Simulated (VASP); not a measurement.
# LaTlS2 (P4/mmm) in VASP: notebook

The runs below take LaTlS2 through single point, with HSE06, PBE-based screened hybrid with 30 % exact exchange.

Everything below comes from runs of VASP 6.6.1. Logs are shortened: lines on timing, memory, paths and dates and some standing lists are left out, and cuts for length are marked.

**1. The cell of the first run**

Symmetry: P4/mmm, No. 123, tetragonal system. The conventional cell has a = 4.282 Å, b = 4.282 Å, c = 5.941 Å, α = 90.00°, β = 90.00°, γ = 90.00°. Tl (site symmetry 4/mmm) has 6 S at 2.97 to 3.03 Å within 3.9 Å. Within 3.9 Å of S (site symmetry 4/mmm) lie 2 Tl at 2.97 Å and 4 La at 3.03 Å. Within 3.9 Å of S (site symmetry 4/mmm) lie 2 La at 2.97 Å and 4 Tl at 3.03 Å. La (site symmetry 4/mmm) has 6 S at 2.97 to 3.03 Å within 3.9 Å.

**2. Single point, HSE06**

Contents of POSCAR:

```
LaTlS2
1.0
    4.2818426401      0.0000000000      0.0000000000
    0.0000000000      4.2818426401      0.0000000000
    0.0000000000      0.0000000000      5.9412961672
Tl S La
1 2 1
Direct
    0.0000000000      0.0000000000      0.0000000000
    0.0000000000      0.0000000000      0.5000000000
    0.5000000000      0.5000000000      0.0000000000
    0.5000000000      0.5000000000      0.5000000000
```

Contents of INCAR.step1:

```
PREC = Accurate
ENCUT = 400
EDIFF = 1E-5
ISMEAR = -1
SIGMA = 0.02
LREAL = False
LASPH = True
NELM = 200
ALGO = Normal
ISIF = 2
LWAVE = True
LCHARG = False
NBANDS = 26
GGA = PE
GGA_COMPAT = False
LMAXMIX = 6
```

Contents of INCAR.step2:

```
PREC = Accurate
ENCUT = 400
EDIFF = 1E-6
ISMEAR = -1
SIGMA = 0.02
LREAL = False
LASPH = True
NELM = 200
ALGO = Normal
ISIF = 2
LWAVE = False
LCHARG = False
GGA = PE
LHFCALC = True
HFSCREEN = 0.2079
PRECFOCK = Normal
NBANDS = 26
ISTART = 1
GGA_COMPAT = False
LMAXMIX = 6
```

Contents of KPOINTS:

```
regular mesh
0
Gamma
  4 4 2
```

Potentials or basis: VASP PAW PBE potentials, release 64 (Tl_d, S, La).

Started as:

```bash
$ cat potpaw_PBE.64/Tl_d/POTCAR potpaw_PBE.64/S/POTCAR potpaw_PBE.64/La/POTCAR > POTCAR
$ cp INCAR.step1 INCAR
$ mpirun -np 1 vasp_std > vasp.out
$ cp INCAR.step2 INCAR
$ mpirun -np 1 vasp_std > vasp.out
```

OUTCAR:

```text
PREC = Accurate
   ENCUT = 400
   EDIFF = 1E-6
   ISMEAR = -1
   LREAL = False
   LASPH = True
   NELM = 200
   ISIF = 2
   GGA = PE
   LHFCALC = True
   HFSCREEN = 0.2079
   PRECFOCK = Normal
   ISTART = 1

 ion  position               nearest neighbor table
   1  0.000  0.000  0.000-   2 2.97   2 2.97   3 3.03   3 3.03   3 3.03   3 3.03
   2  0.000  0.000  0.500-   1 2.97   1 2.97   4 3.03   4 3.03   4 3.03   4 3.03
   3  0.500  0.500  0.000-   4 2.97   4 2.97   1 3.03   1 3.03   1 3.03   1 3.03
   4  0.500  0.500  0.500-   3 2.97   3 2.97   2 3.03   2 3.03   2 3.03   2 3.03

  LATTYP: Found a simple tetragonal cell.
 ALAT       =     4.2818426401
 C/A-ratio  =     1.3875559348

  Lattice vectors:

 A1 = (   4.2818426401,   0.0000000000,   0.0000000000)
 A2 = (   0.0000000000,   4.2818426401,   0.0000000000)
 A3 = (   0.0000000000,   0.0000000000,   5.9412961672)

Analysis of symmetry for initial positions (statically):
=====================================================================
 Subroutine PRICEL returns:
 Original cell was already a primitive cell.

 Routine SETGRP: Setting up the symmetry group for a
 simple tetragonal supercell.

 Subroutine GETGRP returns: Found 16 space group operations
 (whereof 16 operations were pure point group operations)
 out of a pool of 16 trial point group operations.

The static configuration has the point symmetry D_4h.

Analysis of symmetry for dynamics (positions and initial velocities):
=====================================================================
 Subroutine PRICEL returns:
 Original cell was already a primitive cell.

 Routine SETGRP: Setting up the symmetry group for a
 simple tetragonal supercell.

 Subroutine GETGRP returns: Found 16 space group operations
 (whereof 16 operations were pure point group operations)
 out of a pool of 16 trial point group operations.

The dynamic configuration has the point symmetry D_4h.

 Subroutine INISYM returns: Found 16 space group operations
 (whereof 16 operations are pure point group operations),
 and found     1 'primitive' translations

----------------------------------------------------------------------------------------

                                     Primitive cell

  volume of cell :     108.9288

  direct lattice vectors                    reciprocal lattice vectors
     4.281842640  0.000000000  0.000000000     0.233544314  0.000000000  0.000000000
     0.000000000  4.281842640  0.000000000     0.000000000  0.233544314  0.000000000
     0.000000000  0.000000000  5.941296167     0.000000000  0.000000000  0.168313441

  length of vectors
     4.281842640  4.281842640  5.941296167     0.233544314  0.233544314  0.168313441

  position of ions in fractional coordinates (direct lattice)
     0.000000000  0.000000000  0.000000000
     0.000000000  0.000000000  0.500000000
     0.500000000  0.500000000  0.000000000
     0.500000000  0.500000000  0.500000000

  ion indices of the primitive-cell ions
   primitive index   ion index
                 1           1
                 2           2
                 3           3
                 4           4

----------------------------------------------------------------------------------------

 KPOINTS: regular mesh

Automatic generation of k-mesh.
 Grid dimensions read from file:
 generate k-points for:    4    4    2

 Generating k-lattice:

  Cartesian coordinates                     Fractional coordinates (reciprocal lattice)
     0.058386078  0.000000000  0.000000000     0.250000000  0.000000000  0.000000000
     0.000000000  0.058386078  0.000000000     0.000000000  0.250000000  0.000000000
     0.000000000  0.000000000  0.084156720     0.000000000  0.000000000  0.500000000

  Length of vectors
     0.058386078  0.058386078  0.084156720

  Shift w.r.t. Gamma in fractional coordinates (k-lattice)
     0.000000000  0.000000000  0.000000000

 Subroutine IBZKPT returns following result:
 ===========================================

 Found     12 irreducible k-points:

 Following reciprocal coordinates:
            Coordinates               Weight
  0.000000  0.000000  0.000000      1.000000
  0.250000  0.000000  0.000000      4.000000
  0.500000  0.000000  0.000000      2.000000
  0.250000  0.250000  0.000000      4.000000
  0.500000  0.250000  0.000000      4.000000
  0.500000  0.500000  0.000000      1.000000
  0.000000  0.000000  0.500000      1.000000
  0.250000  0.000000  0.500000      4.000000
  0.500000  0.000000  0.500000      2.000000
  0.250000  0.250000  0.500000      4.000000
  0.500000  0.250000  0.500000      4.000000
  0.500000  0.500000  0.500000      1.000000
   k-points           NKPTS =     12   k-points in BZ     NKDIM =     32   number of bands    NBANDS=     26
   number of dos      NEDOS =    301   number of ions     NIONS =      4
   total plane-waves  NPLWV =  31360
   dimension x,y,z NGX =    28 NGY =   28 NGZ =   40
   dimension x,y,z NGXF=    56 NGYF=   56 NGZF=   80
   ions per type =               1   2   1
   NGX,Y,Z   is equivalent  to a cutoff of  10.87, 10.87, 11.19 a.u.
   NGXF,Y,Z  is equivalent  to a cutoff of  21.74, 21.74, 22.39 a.u.
 SYSTEM =  unknown system
   PREC   = accura    normal or accurate (medium, high low for compatibility)
   ISTART =      1    job   : 0-new  1-cont  2-samecut
   ICHARG =      0    charge: 1-file 2-atom 10-const
   ISPIN  =      1    spin polarized calculation?
   LNONCOLLINEAR =      F non collinear calculations
   LSORBIT =      F    spin-orbit coupling
   LASPH  =      T    aspherical Exc in radial PAW
   ENCUT  =  400.0 eV  29.40 Ry    5.42 a.u.   6.98  6.98  9.69*2*pi/ulx,y,z
   NELM   =    200;   NELMIN=  2; NELMDL=  0     # of ELM steps
   EDIFF  = 0.1E-05   stopping-criterion for ELM
   LREAL  =      F    real-space projection
   EDIFFG = 0.1E-04   stopping-criterion for IOM
   NSW    =      0    number of steps for IOM
   IBRION =     -1    ionic relax: 0-MD 1-quasi-New 2-CG
   NFREE  =      0    steps in history (QN), initial steepest desc. (CG)
   ISIF   =      2    stress and relaxation
   ISYM   =      3    0-nonsym 1-usesym 2-fastsym
   POTIM  = 0.5000    time-step for ionic-motion
   TEBEG  =    0.0;   TEEND  =   0.0 temperature during run
   PSTRESS=    0.0 pullay stress
   NELECT =      36.0000    total number of electrons
   NUPDOWN=      -1.0000    fix difference up-down
   EMIN   =  10.00;   EMAX   =-10.00  energy-range for DOS
   EFERMI =   0.00;   METHOD = LEGACY
   ISMEAR =    -1;   SIGMA  =   0.02  broadening in eV -4-tet -1-fermi 0-gaus
   EFERMI_NEDOS =   21; number of points for ismear=-14 and -15
   IALGO  =     38    algorithm
   IMIX   =      1    mixing-type and parameters
     AMIX     =   0.40;   BMIX     =  1.00
     AMIX_MAG =   1.60;   BMIX_MAG =  1.00
  volume/ion in A,a.u.               =      27.23       183.77
  Fermi-wavevector in a.u.,A,eV,Ry     =   1.131865  2.138916 17.430687  1.281119
  Thomas-Fermi vector in A             =   2.268565
   LORBIT       =      0    0 simple, 1 ext, 2 COOP (PROOUT), +10 PAW based schemes
   GGA     = PE    functional components
   LHFCALC =     T    Hartree Fock is set to
   PRECFOCK=normal    Normal, Fast or Accurate (Low or Medium for compatibility)
   ENCUT4O =  -1.0   cutoff for four orbital integrals eV
   NKREDX  =     1    reduce k-point grid by
   NKREDY  =     1    reduce k-point grid by
   NKREDZ  =     1    reduce k-point grid by
   AEXX    =    0.2500 exact exchange contribution
   HFSCREEN=    0.2079 screening length (either q_TF or 0.3 A-1)
   HFSCREENC=   0.2079 screening length for correlation (either q_TF or 0.3 A-1)
   ENCUTFOCK=  -1.0 apply spherical cutoff to Coloumb kernel
   IVDW    =     0    specifies the selected vdW correction
   LEPSILON=     F    determine dielectric tensor
   LRPA    =     F    only Hartree local field effects (RPA)
 non-spin polarized calculation
  energy-cutoff  :      400.00
  volume of cell :      108.93
 maximum number of plane-waves:      1992
 NGX is ok and might be reduce to    28

 number of electron      36.0000005 magnetization

 Free energy of the ion-electron system (eV)
  ---------------------------------------------------
  ext. energy  EPLUGINS =         0.00000000
  ---------------------------------------------------
  free energy    TOTEN  =       -23.43900667 eV

  energy without entropy =      -23.43855131  energy(sigma->0) =      -23.43877899

 E-fermi :   6.6145     XC(G=0):  -7.8782

 val. band max:        6.5346696380   @ k =   0.5000   0.0000   0.0000
 cond. band min:       6.6942921835   @ k =   0.5000   0.0000   0.5000
 fundamental gap:      0.1596225455
 Fermi energy:         6.6144521672

 k-point     1 :       0.0000    0.0000    0.0000
  band No.  band energies     occupation
      1     -30.3660      2.00000
      2     -12.8979      2.00000
      3     -12.8393      2.00000
      4     -12.8393      2.00000
      5      -8.7927      2.00000
      6      -7.9530      2.00000
[... 18 lines left out ...]
     25       9.5544      0.00000
     26       9.5645      0.00000

 k-point     2 :       0.2500    0.0000    0.0000
  band No.  band energies     occupation
      1     -30.3577      2.00000
      2     -13.1063      2.00000
      3     -12.8824      2.00000
      4     -12.8105      2.00000
      5      -8.4045      2.00000
      6      -7.7639      2.00000
[... 18 lines left out ...]
     25       9.5560      0.00000
     26       9.5613      0.00000

 k-point     3 :       0.5000    0.0000    0.0000
  band No.  band energies     occupation
      1     -30.3493      2.00000
      2     -13.3393      2.00000
      3     -12.8669      2.00000
      4     -12.7813      2.00000
      5      -8.0320      2.00000
      6      -7.5356      2.00000
[... 18 lines left out ...]
     25       9.5194      0.00000
     26       9.5682      0.00000

 k-point     4 :       0.2500    0.2500    0.0000
  band No.  band energies     occupation
      1     -30.3496      2.00000
      2     -13.0809      2.00000
      3     -12.9659      2.00000
      4     -12.8685      2.00000
      5      -8.3612      2.00000
      6      -7.7245      2.00000
[... 18 lines left out ...]
     25       9.5058      0.00000
     26       9.5591      0.00000

 k-point     5 :       0.5000    0.2500    0.0000
  band No.  band energies     occupation
      1     -30.3416      2.00000
      2     -13.2198      2.00000
      3     -12.9384      2.00000
      4     -12.8545      2.00000
      5      -8.3494      2.00000
      6      -7.6902      2.00000
[... 18 lines left out ...]
     25       9.5024      0.00000
     26       9.5190      0.00000

 k-point     6 :       0.5000    0.5000    0.0000
  band No.  band energies     occupation
      1     -30.3338      2.00000
      2     -13.0881      2.00000
      3     -13.0881      2.00000
      4     -12.8421      2.00000
      5      -8.6690      2.00000
      6      -7.8101      2.00000
[... 18 lines left out ...]
     25       9.5761      0.00000
     26       9.5761      0.00000

 k-point     7 :       0.0000    0.0000    0.5000
  band No.  band energies     occupation
      1     -30.3656      2.00000
      2     -13.0116      2.00000
      3     -12.8369      2.00000
      4     -12.8369      2.00000
      5      -8.6002      2.00000
      6      -7.5799      2.00000
[... 18 lines left out ...]
     25       9.4084      0.00000
     26       9.4474      0.00000

 k-point     8 :       0.2500    0.0000    0.5000
  band No.  band energies     occupation
      1     -30.3572      2.00000
      2     -13.1001      2.00000
      3     -12.9901      2.00000
      4     -12.8079      2.00000
      5      -8.2064      2.00000
      6      -7.3709      2.00000
[... 18 lines left out ...]
     25       9.3828      0.00000
     26       9.6520      0.00000

 k-point     9 :       0.5000    0.0000    0.5000
  band No.  band energies     occupation
      1     -30.3489      2.00000
      2     -13.3308      2.00000
      3     -12.9686      2.00000
      4     -12.7784      2.00000
      5      -7.8239      2.00000
      6      -7.1019      2.00000
[... 18 lines left out ...]
     25       9.4494      0.00000
     26       9.7331      0.00000

 k-point    10 :       0.2500    0.2500    0.5000
  band No.  band energies     occupation
      1     -30.3492      2.00000
      2     -13.0745      2.00000
      3     -12.9730      2.00000
      4     -12.9631      2.00000
      5      -8.1701      2.00000
      6      -7.3414      2.00000
[... 18 lines left out ...]
     25       9.4519      0.00000
     26       9.4996      0.00000

 k-point    11 :       0.5000    0.2500    0.5000
  band No.  band energies     occupation
      1     -30.3411      2.00000
      2     -13.2137      2.00000
      3     -12.9558      2.00000
      4     -12.9354      2.00000
      5      -8.1651      2.00000
      6      -7.3230      2.00000
[... 18 lines left out ...]
     25       9.4378      0.00000
     26       9.5228      0.00000

 k-point    12 :       0.5000    0.5000    0.5000
  band No.  band energies     occupation
      1     -30.3334      2.00000
      2     -13.0851      2.00000
      3     -13.0851      2.00000
      4     -12.9431      2.00000
      5      -8.5010      2.00000
      6      -7.4751      2.00000
[... 18 lines left out ...]
     25       9.4354      0.00000
     26       9.4896      0.00000

------------------------ aborting loop because EDIFF is reached ----------------------------------------

  FORCE on cell =-STRESS in cart. coord.  units (eV):
  Direction    XX          YY          ZZ          XY          YZ          ZX
  --------------------------------------------------------------------------------------
  -------------------------------------------------------------------------------------
  Total       -0.3495251     -0.3495251      1.6082387      0.0000000     -0.0000000      0.0000000
  in kB       -5.1409851     -5.1409851     23.6547565      0.0000000     -0.0000000      0.0000000
  external PRESSURE =       4.4575955 kB  Pullay stress =       0.0000000 kB

 VOLUME and BASIS-vectors are now :
 -----------------------------------------------------------------------------
  energy-cutoff  :      400.00
  volume of cell :      108.93
      direct lattice vectors                 reciprocal lattice vectors
     4.281842640  0.000000000  0.000000000     0.233544314  0.000000000  0.000000000
     0.000000000  4.281842640  0.000000000     0.000000000  0.233544314  0.000000000
     0.000000000  0.000000000  5.941296167     0.000000000  0.000000000  0.168313441

 POSITION                                       TOTAL-FORCE (eV/Angst)
 -----------------------------------------------------------------------------------
      0.00000      0.00000      0.00000         0.000000      0.000000      0.000000
      0.00000      0.00000      2.97065         0.000000      0.000000      0.000000
      2.14092      2.14092      0.00000         0.000000      0.000000      0.000000
      2.14092      2.14092      2.97065         0.000000      0.000000      0.000000
 -----------------------------------------------------------------------------------
    total drift:                               -0.000030      0.000014     -0.000034

  FREE ENERGIE OF THE ION-ELECTRON SYSTEM (eV)
  ---------------------------------------------------
  free  energy   TOTEN  =       -23.4390066742 eV

  energy  without entropy=      -23.4385513126  energy(sigma->0) =      -23.43877899
```

It took 20 min on 1 thread of Intel Xeon 8259CL, shared host; peak memory 0.32 GiB.

What came out:

| Item | Value |
| --- | --- |
| Free energy | -23.4390 eV |
| Pressure | 0.4 GPa |
| Band gap on the k mesh | zero (bands 18 and 19 overlap by 1.10 eV) |

Stress tensor (GPa, compression positive):
```
-0.51  0.00  0.00
 0.00 -0.51  0.00
 0.00  0.00  2.37
```

Caveat: the k points lie up to 0.53 Å⁻¹ apart, too coarse for converged energies and pressures of a metal; the PAW data sets were made with another functional, which shifts forces and pressure a little; spin-orbit coupling is left out, which moves the levels of the heavy elements.

**3. Single point, PBE-based screened hybrid with 30 % exact exchange**

POSCAR is that of step 2.

Contents of INCAR.step1:

```
SYSTEM = LaTlS2
  ALGO = Normal
  EDIFF = 1E-5
  ENCUT = 400
  GGA = PE
  GGA_COMPAT = .FALSE.
  ISIF = 2
  ISMEAR = -1
  LASPH = .TRUE.
  LMAXMIX = 6
  LREAL = .FALSE.
  LWAVE = .TRUE.
  NBANDS = 26
  NELM = 200
  PREC = Accurate
  SIGMA = 0.02
```

Contents of INCAR.step2:

```
SYSTEM = LaTlS2
  AEXX = 0.3
  ALGO = Normal
  EDIFF = 1E-6
  ENCUT = 400
  GGA = PE
  GGA_COMPAT = .FALSE.
  HFSCREEN = 0.2078
  ISIF = 2
  ISMEAR = -1
  ISTART = 1
  LASPH = .TRUE.
  LCHARG = .TRUE.
  LELF = .TRUE.
  LHFCALC = .TRUE.
  LMAXMIX = 6
  LREAL = .FALSE.
  LVHAR = .TRUE.
  LWAVE = .FALSE.
  NBANDS = 26
  NELM = 200
  PREC = Accurate
  PRECFOCK = Normal
  SIGMA = 0.02
```

Contents of KPOINTS:

```
k-points
0
G
  4 4 2
  0 0 0
```

Potentials or basis: VASP PAW PBE potentials, release 64 (Tl_d, S, La).

Started as:

```bash
$ cat potpaw_PBE.64/Tl_d/POTCAR potpaw_PBE.64/S/POTCAR potpaw_PBE.64/La/POTCAR > POTCAR
$ cp INCAR.step1 INCAR
$ mpirun -np 1 vasp_std > vasp.out
$ cp INCAR.step2 INCAR
$ mpirun -np 1 vasp_std > vasp.out
```

Wall time 26 min (1 thread of Intel Xeon 8259CL, shared host); peak memory 0.32 GiB.

Results (log left out):

| Quantity | Value |
| --- | --- |
| Free energy | -24.0838 eV |
| Pressure | 0.3 GPa |
| Band gap on the k mesh | zero (bands 18 and 19 overlap by 1.09 eV) |

Stress tensor (GPa, compression positive):
```
-0.64  0.00  0.00
 0.00 -0.64  0.00
 0.00  0.00  2.21
```

Levels at points of the mesh, in eV from the Fermi level:
```
           k point  band 14  band 15  band 16  band 17  band 18  band 19  band 20  band 21  band 22  band 23
(0.00, 0.00, 0.00)    -4.17    -4.17    -3.20    -3.20    -3.11    -1.00     1.64     1.88     1.88     2.97
(0.50, 0.00, 0.00)    -5.39    -5.35    -3.30    -2.42    -0.09     2.02     2.29     2.59     2.77     2.86
(0.50, 0.50, 0.00)    -5.23    -4.86    -3.96    -3.96    -3.19     0.27     0.27     3.04     3.04     3.32
(0.00, 0.00, 0.50)    -3.98    -3.98    -3.60    -3.60    -1.54    -0.96     1.64     2.09     2.87     3.16
(0.50, 0.00, 0.50)    -5.28    -4.77    -2.93    -2.65     0.09     1.24     1.66     2.62     2.64     3.10
(0.50, 0.50, 0.50)    -5.11    -4.71    -4.43    -4.43    -1.49     1.80     1.80     2.95     2.95     3.05
```

Caveat: the k points lie up to 0.53 Å⁻¹ apart, too coarse for converged energies and pressures of a metal; the PAW data sets were made with another functional, which shifts forces and pressure a little; spin-orbit coupling is left out, which moves the levels of the heavy elements.

The gap in the log of VASP goes by the Fermi energy; the results here count the filled bands.